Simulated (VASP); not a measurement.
# FeO (Fm-3m) in VASP: further runs

FeO is run at these levels: PBE, PBEsol; tasks: vibrations by perturbation theory, elastic constants.

Program: VASP 6.6.1. These are calculated values, not measurements. Logs are shortened: lines on timing, memory, paths and dates and some standing lists are left out, and cuts for length are marked.

## (1) The cell of the first run

It takes space group Fm-3m (No. 225, cubic). The conventional cell has a = 4.311 Å, b = 4.311 Å, c = 4.311 Å, α = 90.00°, β = 90.00°, γ = 90.00°. Fe (site symmetry m-3m) has 6 O at 2.16 Å within 2.9 Å. O (site symmetry m-3m) has 6 Fe at 2.16 Å within 2.9 Å.

## (2) Vibrations by perturbation theory, PBE, collinear spin, ferromagnetic start

INCAR

```
SYSTEM = FeO
PREC     = Accurate       ! precision mode
ENCUT    = 520            ! plane-wave cutoff, eV
EDIFF    = 1E-8           ! SCF threshold, eV
ISMEAR   = -1             ! smearing method
SIGMA    = 0.05           ! smearing width, eV
LREAL    = .FALSE.        ! projectors in reciprocal space
LASPH    = .TRUE.         ! aspherical terms in the spheres
NELM     = 150            ! most SCF steps
ALGO     = Normal         ! electronic algorithm
ISIF     = 2              ! what is computed and relaxed
LWAVE    = .FALSE.        ! write WAVECAR
LCHARG   = .FALSE.        ! write CHGCAR
ISPIN    = 2              ! spin polarisation
MAGMOM   = 3 0            ! initial moments
LORBIT   = 11             ! projections on sites
LMAXMIX  = 4              ! l up to which the mixer works
GGA      = PE             ! functional
IBRION   = 8              ! ionic algorithm
NSW      = 1              ! ionic steps
```

KPOINTS

```
Automatic mesh
0
G
  8 8 8
  0 0 0
```

POSCAR

```
FeO
1.0
    0.0000000000      2.1554000000      2.1554000000
    2.1554000000      0.0000000000      2.1554000000
    2.1554000000      2.1554000000      0.0000000000
Fe O
1 1
Direct
    0.0000000000      0.0000000000      0.0000000000
    0.5000000000      0.5000000000      0.5000000000
```

Potentials or basis: VASP PAW PBE potentials, release 64 (Fe, O).

Run with:

```console
cat potpaw_PBE.64/Fe/POTCAR potpaw_PBE.64/O/POTCAR > POTCAR
mpirun -np 1 vasp_std > vasp.out
```

OUTCAR:

```text
SYSTEM = FeO
   PREC = Accurate
   ENCUT = 520
   EDIFF = 1E-8
   ISMEAR = -1
   LREAL = .FALSE.
   LASPH = .TRUE.
   NELM = 150
   ISIF = 2
   ISPIN = 2
   LORBIT = 11
   GGA = PE
   IBRION = 8
   NSW = 1

 ion  position               nearest neighbor table
   1  0.000  0.000  0.000-   2 2.16   2 2.16   2 2.16   2 2.16   2 2.16   2 2.16
   2  0.500  0.500  0.500-   1 2.16   1 2.16   1 2.16   1 2.16   1 2.16   1 2.16

  LATTYP: Found a face centered cubic cell.
 ALAT       =     4.3108000000

  Lattice vectors:

 A1 = (   0.0000000000,   2.1554000000,   2.1554000000)
 A2 = (   2.1554000000,   0.0000000000,   2.1554000000)
 A3 = (   2.1554000000,   2.1554000000,   0.0000000000)

Analysis of symmetry for initial positions (statically):
=====================================================================
 Subroutine PRICEL returns:
 Original cell was already a primitive cell.

 Routine SETGRP: Setting up the symmetry group for a
 face centered cubic supercell.

 Subroutine GETGRP returns: Found 48 space group operations
 (whereof 48 operations were pure point group operations)
 out of a pool of 48 trial point group operations.

The static configuration has the point symmetry O_h .

Analysis of symmetry for dynamics (positions and initial velocities):
=====================================================================
 Subroutine PRICEL returns:
 Original cell was already a primitive cell.

 Routine SETGRP: Setting up the symmetry group for a
 face centered cubic supercell.

 Subroutine GETGRP returns: Found 48 space group operations
 (whereof 48 operations were pure point group operations)
 out of a pool of 48 trial point group operations.

The dynamic configuration has the point symmetry O_h .

Analysis of structural, dynamic, and magnetic symmetry:
=====================================================================
 Subroutine PRICEL returns:
 Original cell was already a primitive cell.

 Routine SETGRP: Setting up the symmetry group for a
 face centered cubic supercell.

 Subroutine GETGRP returns: Found 48 space group operations
 (whereof 48 operations were pure point group operations)
 out of a pool of 48 trial point group operations.

The overall configuration has the point symmetry O_h .

 Subroutine INISYM returns: Found 48 space group operations
 (whereof 48 operations are pure point group operations),
 and found     1 'primitive' translations

----------------------------------------------------------------------------------------

                                     Primitive cell

  volume of cell :      20.0269

  direct lattice vectors                    reciprocal lattice vectors
     0.000000000  2.155400000  2.155400000    -0.231975503  0.231975503  0.231975503
     2.155400000  0.000000000  2.155400000     0.231975503 -0.231975503  0.231975503
     2.155400000  2.155400000  0.000000000     0.231975503  0.231975503 -0.231975503

  length of vectors
     3.048195912  3.048195912  3.048195912     0.401793358  0.401793358  0.401793358

  position of ions in fractional coordinates (direct lattice)
     0.000000000  0.000000000  0.000000000
     0.500000000  0.500000000  0.500000000

  ion indices of the primitive-cell ions
   primitive index   ion index
                 1           1
                 2           2

----------------------------------------------------------------------------------------

 KPOINTS: Automatic mesh

Automatic generation of k-mesh.
 Grid dimensions read from file:
 generate k-points for:    8    8    8

 Generating k-lattice:

  Cartesian coordinates                     Fractional coordinates (reciprocal lattice)
    -0.028996938  0.028996938  0.028996938     0.125000000  0.000000000  0.000000000
     0.028996938 -0.028996938  0.028996938     0.000000000  0.125000000  0.000000000
[... 126 lines left out ...]
      9       2.5268      1.00000
     10       6.2904      0.16695
     11      21.6660      0.00000
     12      23.2350      0.00000
     13      23.2350      0.00000
[... 356 lines left out ...]
      2      -1.8240      1.00000
      3      -0.4878      1.00000
      4      -0.2372      1.00000
      5       2.9561      1.00000
      6       3.1329      1.00000
      7       3.5835      1.00000
      8       4.5503      1.00000
      9       5.2823      1.00000
     10      12.4757      0.00000
     11      14.2198      0.00000
     12      16.3900      0.00000
     13      19.2786      0.00000

 [... further k-points ...]

 spin component 2

 k-point     1 :       0.0000    0.0000    0.0000
  band No.  band energies     occupation
      1     -13.9868      1.00000
      2       2.9638      1.00000
      3       2.9638      1.00000
      4       2.9638      1.00000
      5       5.4690      1.00000
      6       5.4693      1.00000
      7       5.4693      1.00000
      8       6.3959      0.02371
      9       6.3962      0.02356
     10       7.0939      0.00000
     11      21.6214      0.00000
     12      24.1240      0.00000
     13      24.1240      0.00000
[... 369 lines left out ...]
 [... further k-points ...]
[... 5 lines left out ...]
  --------------------------------------------------------------------------------------
  -------------------------------------------------------------------------------------
  Total       -0.0070786     -0.0070786     -0.0070786      0.0000000     -0.0000000      0.0000000
  in kB       -0.5662938     -0.5662938     -0.5662938      0.0000000     -0.0000000      0.0000000
  external PRESSURE =      -0.5662938 kB  Pullay stress =       0.0000000 kB

 VOLUME and BASIS-vectors are now :
 -----------------------------------------------------------------------------
  energy-cutoff  :      520.00
  volume of cell :       20.03
      direct lattice vectors                 reciprocal lattice vectors
     0.000000000  2.155400000  2.155400000    -0.231975503  0.231975503  0.231975503
     2.155400000  0.000000000  2.155400000     0.231975503 -0.231975503  0.231975503
     2.155400000  2.155400000  0.000000000     0.231975503  0.231975503 -0.231975503

 POSITION                                       TOTAL-FORCE (eV/Angst)
 -----------------------------------------------------------------------------------
      0.00000      0.00000      0.00000         0.000000      0.000000      0.000000
      2.15540      2.15540      2.15540         0.000000     -0.000000      0.000000
 -----------------------------------------------------------------------------------
    total drift:                                0.000000     -0.000000      0.000000

  FREE ENERGIE OF THE ION-ELECTRON SYSTEM (eV)
  ---------------------------------------------------
  free  energy   TOTEN  =       -14.9347837062 eV

  energy  without entropy=      -14.9211772370  energy(sigma->0) =      -14.92798047

[... ionic steps 2 to 3 ...]

--------------------------------------- Ionic step        4  -------------------------------------------

------------------------ aborting loop because EDIFF is reached ----------------------------------------

[... ionic steps 5 to 6 ...]

--------------------------------------- Ionic step        7  -------------------------------------------

 Free energy of the ion-electron system (eV)
  ---------------------------------------------------
  ---------------------------------------------------
  free energy    TOTEN  =        -0.35873596 eV

  energy without entropy =       -0.35873596

------------------------ aborting loop because EDIFF is reached ----------------------------------------

 INTERNAL STRAIN TENSOR  FOR ION    2  DIRECTION 1   (eV/Angst):
 -----------------------------------------------------------------------------
    -0.03137  0.00000 -0.00000
    -0.00000  0.02252 -0.00000
     0.00000 -0.00000  0.02252

 INTERNAL STRAIN TENSOR FOR ION    2 for displacements in x,y,z  (eV/Angst):
          X           Y           Z          XY          YZ          ZX
  --------------------------------------------------------------------------------
  x     0.00000     0.00000     0.00000     0.00000     0.00000     0.00000
  y     0.00000     0.00000     0.00000     0.00000     0.00000     0.00000
  z     0.00000     0.00000     0.00000     0.00000     0.00000     0.00000

 SECOND DERIVATIVES (NOT SYMMETRIZED)
 ------------------------------------
               1X          1Y          1Z          2X          2Y          2Z
  1X    -3.007027    0.000000    0.000000    3.007027    0.000000    0.000000
  1Y     0.000000   -3.007027    0.000000    0.000000    3.007027    0.000000
  1Z     0.000000    0.000000   -3.007027    0.000000    0.000000    3.007027
  2X     2.981363    0.000000    0.000000   -2.981363    0.000000    0.000000
  2Y     0.000000    2.981363    0.000000    0.000000   -2.981363    0.000000
  2Z     0.000000    0.000000    2.981363    0.000000    0.000000   -2.981363

 Eigenvectors and eigenvalues of the dynamical matrix
 ----------------------------------------------------

   1 f  =    7.661593 THz    48.139211 2PiTHz  255.563245 cm-1    31.685790 meV
             X         Y         Z           dx          dy          dz
      0.000000  0.000000  0.000000    -0.473481   -0.000000    0.000000
      2.155400  2.155400  2.155400     0.880804   -0.000000   -0.000000
[... 21 lines left out ...]
   6 f/i=    0.013694 THz     0.086039 2PiTHz    0.456767 cm-1     0.056632 meV
             X         Y         Z           dx          dy          dz
      0.000000  0.000000  0.000000     0.578252    0.636204   -0.191535
      2.155400  2.155400  2.155400     0.310842    0.341995   -0.102961

--------------------------------------------------------------------------------------------------------

 ELASTIC MODULI CONTR FROM IONIC RELAXATION (kBar)
 Direction    XX          YY          ZZ          XY          YZ          ZX
 --------------------------------------------------------------------------------
 XX           0.0000      0.0000      0.0000      0.0000      0.0000      0.0000
 YY           0.0000      0.0000      0.0000      0.0000      0.0000      0.0000
 ZZ           0.0000      0.0000      0.0000      0.0000      0.0000      0.0000
 XY           0.0000      0.0000      0.0000      0.0000      0.0000      0.0000
 YZ           0.0000      0.0000      0.0000      0.0000      0.0000      0.0000
 ZX           0.0000      0.0000      0.0000      0.0000      0.0000      0.0000
 --------------------------------------------------------------------------------

 total charge

# of ion       s       p       d       tot
------------------------------------------
    1        0.287   0.358   6.086   6.732
    2        1.556   3.438   0.000   4.994
--------------------------------------------------
tot          1.844   3.796   6.086  11.726

 magnetization (x)

# of ion       s       p       d       tot
------------------------------------------
    1        0.027   0.021   3.570   3.618
    2        0.030   0.271   0.000   0.302
--------------------------------------------------
tot          0.057   0.293   3.570   3.920
```

It took 2.9 min on 1 thread of Intel Xeon 8259CL, shared host; peak memory 0.22 GiB.

What came out:

```yaml
Net_moment: 4.00 μB per cell
Site_moments: Fe +3.62; O +0.30 μB
Valence_electrons_inside_the_program's_atomic_spheres: Fe 6.73; O 4.99
Highest_phonon_frequency_at_Γ_LO-TO_splitting_left_out: 256 cm⁻¹
```

Phonon frequencies in cm⁻¹ (negative: imaginary):
| q point | frequencies |
| --- | --- |
| (0.000, 0.000, 0.000) | 0 0 0 256 256 256 |

Caveat: a cell with one magnetic atom can't hold antiferromagnetic order, which such compounds often take.

## (3) Elastic constants, PBEsol, collinear spin, ferromagnetic start

INCAR

```
PREC     = Accurate       # precision mode
ENCUT    = 600            # plane-wave cutoff, eV
EDIFF    = 1E-8           # SCF threshold, eV
ISMEAR   = -1             # smearing method
SIGMA    = 0.05           # smearing width, eV
LREAL    = F              # projectors in reciprocal space
LASPH    = T              # aspherical terms in the spheres
NELM     = 150            # most SCF steps
ALGO     = Normal         # electronic algorithm
ISIF     = 3              # what is computed and relaxed
LWAVE    = F              # write WAVECAR
LCHARG   = T              # write CHGCAR
ISPIN    = 2              # spin polarisation
MAGMOM   = 3 0            # initial moments
LORBIT   = 11             # projections on sites
LMAXMIX  = 4              # l up to which the mixer works
GGA      = PS             # functional
IBRION   = 6              # ionic algorithm
NFREE    = 2            
POTIM    = 0.015          # step
NSW      = 1              # ionic steps
```

KPOINTS

```
regular mesh
0
Gamma
  8 8 8
```

POSCAR is that of step 2.

Potentials or basis: VASP PAW PBE potentials, release 64 (Fe, O).

Run with:

```console
cat potpaw_PBE.64/Fe/POTCAR potpaw_PBE.64/O/POTCAR > POTCAR
mpirun -np 1 vasp_std > vasp.out
```

It took 11 min on 1 thread of Intel Xeon 8259CL, shared host; peak memory 0.28 GiB.

It converged, with:

```
Net moment                                              : 4.00 μB per cell
Site moments                                            : Fe +3.61; O +0.30 μB
Valence electrons inside the program's atomic spheres   : Fe 6.74; O 4.96
Elastic constants C11, C12, C44                         : 230, 140, 31 GPa
Voigt bulk modulus                                      : 170 GPa
Highest phonon frequency at Γ, LO-TO splitting left out : 230 cm⁻¹
```

Phonon frequencies in cm⁻¹ (negative: imaginary):
```
              q point        frequencies
(0.000, 0.000, 0.000)  0 0 0 230 230 230
```

Elastic tensor in Voigt notation (GPa, in the Cartesian axes of the cell as first typed):
```
230 140 140   0   0   0
140 230 140   0   0   0
140 140 230   0   0   0
  0   0   0  31   0   0
  0   0   0   0  31   0
  0   0   0   0   0  31
```

Clamped-ion elastic tensor (GPa):
```
230 140 140   0   0   0
140 230 140   0   0   0
140 140 230   0   0   0
  0   0   0  31   0   0
  0   0   0   0  31   0
  0   0   0   0   0  31
```

Note on the elastic constants: the cell is under a tension of 8.4 GPa (a pressure of −8.4 GPa), the mean of the first three numbers on the first "in kB" line of OUTCAR. That line isn't among those quoted here. VASP's IBRION = 6 tables leave the pressure out of the nine constants of the upper-left block (C11, C12, …, C33). This is a convention, and it matters only for a stressed cell: the moduli and the test of stability need the slopes of stress against strain, which include it. So 8.4 GPa was taken from those nine, and the others, such as C44, are unchanged. That makes C11 230 GPa in place of 238, and the Voigt bulk modulus 170 GPa in place of 178.

Caveat: the cell is under stress, which shifts elastic constants; the PAW data sets were made with another functional, which shifts forces and pressure a little; a cell with one magnetic atom can't hold antiferromagnetic order, which such compounds often take.
